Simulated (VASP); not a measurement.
Set up this calculation in VASP 6.6.1, as the native input.

| Item | Value |
| --- | --- |
| Task | single point |
| Functional | PBE |
| Potentials or basis | VASP PAW PBE potentials, release 64 (Li_sv, H) |
| Cutoff | 520 eV |
| k mesh | 16 × 16 × 16 |
| Occupations | gaussian, width 0.1 eV |
| Spin | no spin polarisation |
| Dipole correction | no |
| Further INCAR settings | ALGO = Normal; EDIFF = 1e-06; NBANDS = 16 |

The structure of LiH3 lies in POSCAR:

```
LiH3
1.0
    1.1593129051     -9.5359549373      0.0000000000
    1.1593129051      9.5359549373      0.0000000000
    0.0000000000      0.0000000000      2.3138461559
Li H
2 6
Direct
    0.1563679029      0.8436320971      0.2500000000
    0.8436320971      0.1563679029      0.7500000000
    0.3162065522      0.6837934478      0.2500000000
    0.6837934478      0.3162065522      0.7500000000
    0.5570453462      0.4429546538      0.2500000000
    0.4429546538      0.5570453462      0.7500000000
    0.0573297328      0.9426702672      0.7500000000
    0.9426702672      0.0573297328      0.2500000000
```

The input as run:

INCAR

```
SYSTEM = LiH3
PREC = Accurate
ENCUT = 520
EDIFF = 1E-6
ISMEAR = 0
SIGMA = 0.1
LREAL = .FALSE.
LASPH = .TRUE.
NELM = 100
ALGO = Normal
ISIF = 2
LWAVE = .FALSE.
LCHARG = .TRUE.
GGA = PE
LELF = .TRUE.
LVHAR = .TRUE.
NBANDS = 16
```

KPOINTS

```
regular mesh
0
G
  16 16 16
  0 0 0
```

Potentials or basis: VASP PAW PBE potentials, release 64 (Li_sv, H).

The run is started by

```bash
$ cat potpaw_PBE.64/Li_sv/POTCAR potpaw_PBE.64/H/POTCAR > POTCAR
$ mpirun -np 1 vasp_std > vasp.out
```

Results of the run:

- Largest force: 0.012 eV/Å
- Band gap on the k mesh: zero (bands 6 and 7 overlap by 2.92 eV)

Wall time 23 min on 1 thread of AMD EPYC 7R13 Processor (Zen 3), with other jobs on the host, peak memory 0.55 GiB.
